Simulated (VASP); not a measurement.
Wanted: the native input for a VASP 6.6.1 run.

* Task: single point
* Functional: PBEsol
* Potentials or basis: VASP PAW PBE potentials, release 64 (W_sv, N)
* Cutoff: 520 eV
* k mesh: 15 × 15 × 3
* Occupations: gaussian, width 0.15 eV
* Spin: no spin polarisation
* Dipole correction: no
* Further INCAR settings: ALGO = Normal; EDIFF = 1e-06; NBANDS = 54

The structure of W2N3 lies in POSCAR:

```
W2N3
1.0
   -1.4423307378     -2.4981901192      0.0000000000
    1.4423307378     -2.4981901192      0.0000000000
    0.0000000000      0.0000000000     16.1443955927
W N
4 6
Direct
    0.3333333333      0.3333333333      0.4473239764
    0.6666666667      0.6666666667      0.1348195953
    0.6666666667      0.6666666667      0.9395813515
    0.3333333333      0.3333333333      0.6270769704
    0.3333333333      0.3333333333      0.2036286851
    0.6666666667      0.6666666667      0.3785148867
    0.6666666667      0.6666666667      0.6958860601
    0.3333333333      0.3333333333      0.8707722617
    0.3333333333      0.3333333333      0.0449430983
    0.6666666667      0.6666666667      0.5372004734
```

This cell differs from its parent crystal: the distance across one plane changed.

The input as run:

INCAR

```
PREC = Accurate
ENCUT = 520
EDIFF = 1E-6
ISMEAR = 0
SIGMA = 0.15
LREAL = F
LASPH = T
NELM = 80
ALGO = Normal
ISIF = 2
LWAVE = F
LCHARG = F
GGA = PS
NBANDS = 54
```

KPOINTS

```
regular mesh
0
Gamma
  15 15 3
```

Potentials or basis: VASP PAW PBE potentials, release 64 (W_sv, N).

The run is started by

```bash
$ cat potpaw_PBE.64/W_sv/POTCAR potpaw_PBE.64/N/POTCAR > POTCAR
$ mpirun -np 1 vasp_std > vasp.out
```

It gave:

| Property | Result |
| --- | --- |
| Pressure | -2.9 GPa |
| Largest force | 2.131 eV/Å |
| Band gap on the k mesh | zero (bands 43 and 44 overlap by 1.40 eV) |

Caveat: the cell differs from its parent crystal (the distance across one plane changed); the stress differs along the axes, from -10 to 1 GPa; the PAW data sets were made with another functional, which shifts forces and pressure a little; spin-orbit coupling is left out, which moves the levels of the heavy elements.

Run time: 9.7 min on 1 thread of Intel Xeon 8481C, with other jobs on the host, peak memory 0.47 GiB.
